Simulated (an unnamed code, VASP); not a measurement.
# As: VASP beside the unnamed code

The input INCAR:

```
ALGO = Normal ; EDIFF = 1E-6
EDIFFG = -0.025 ; ENCUT = 600
GGA = PE ; IBRION = 2
ISIF = 3 ; ISMEAR = 0
LASPH = T ; LCHARG = F
LREAL = F ; LWAVE = F
NELM = 100 ; NSW = 90
PREC = Accurate ; SIGMA = 0.1
```

The input KPOINTS:

```
k-points
0
Gamma
  18 18 18
```

Contents of POSCAR:

```
As
1.0
   -1.3676643801      1.3676643801      5.8379365644
    1.3676643801     -1.3676643801      5.8379365644
    1.3676643801      1.3676643801     -5.8379365644
As
2
Direct
    0.1114344216      0.1114344216      0.0000000000
    0.8885655784      0.8885655784      0.0000000000
```

Input for the unnamed code:

```yaml
crystal:
  lattice:
    - [-1.3676643801, 1.3676643801, 5.8379365644]
    - [1.3676643801, -1.3676643801, 5.8379365644]
    - [1.3676643801, 1.3676643801, -5.8379365644]
  atoms:
    - { symbol: As, position: [0.1114344216, 0.1114344216, 0.0] }
    - { symbol: As, position: [0.8885655784, 0.8885655784, 0.0] }
basis:
  ecutwfc: 420
kpoints:
  mp_grid: { grid: [18, 18, 18] }
hamiltonian:
  xc: pbe
scf:
  occupations: { method: gaussian, width: 0.1 }
output:
  forces: true
  stress: true
  eigenvalues: true
relax:
  adjacent_minimum: "off"
  f_tol: 0.025
  max_steps: 70
  cell: { stress_tol: 0.12 }
```

Alike in both runs: task relaxation of cell and atoms; functional PBE; k mesh 18 × 18 × 18; occupations gaussian, width 0.1 eV; no spin polarisation.

|  | VASP | unnamed code |
| --- | --- | --- |
| version | VASP 6.6.1 | unnamed code |
| potentials or method | VASP PAW PBE potentials, release 64 (As), cutoff 600 eV | scalar-relativistic, plane waves, PAW |
| valence electrons in the cell | 10 | 30 |

```csv
,VASP,unnamed code,unnamed code less VASP
"gap on the k mesh at the Fermi level, each at its own relaxed structure (eV)",none,none,-
relaxed volume (Å³/atom),21.75,21.85,+0.099
relaxed length of the cell vector where the two differ most in proportion (Å),6.007,6.035,+0.0275
```

A gap of «none» marks a metal or a gap that the smearing closes. VASP's potentials hold 10 valence electrons a cell and the unnamed code's 30, so a difference there can come from the potentials and not from the codes.

Cost of the runs:

- unnamed code: 64 s of wall time on 2 threads of an Arm Neoverse V1, started by `dft run input.yaml --threads 2 --pin off --max-ram 5120MiB --backend cpu --events-out ev --progress --plain --runs-dir out`.

Each time is that of a single run on a shared host, so it is rough. The unnamed code's time covers its whole relaxation, of 6 steps. The unnamed code was a development build.
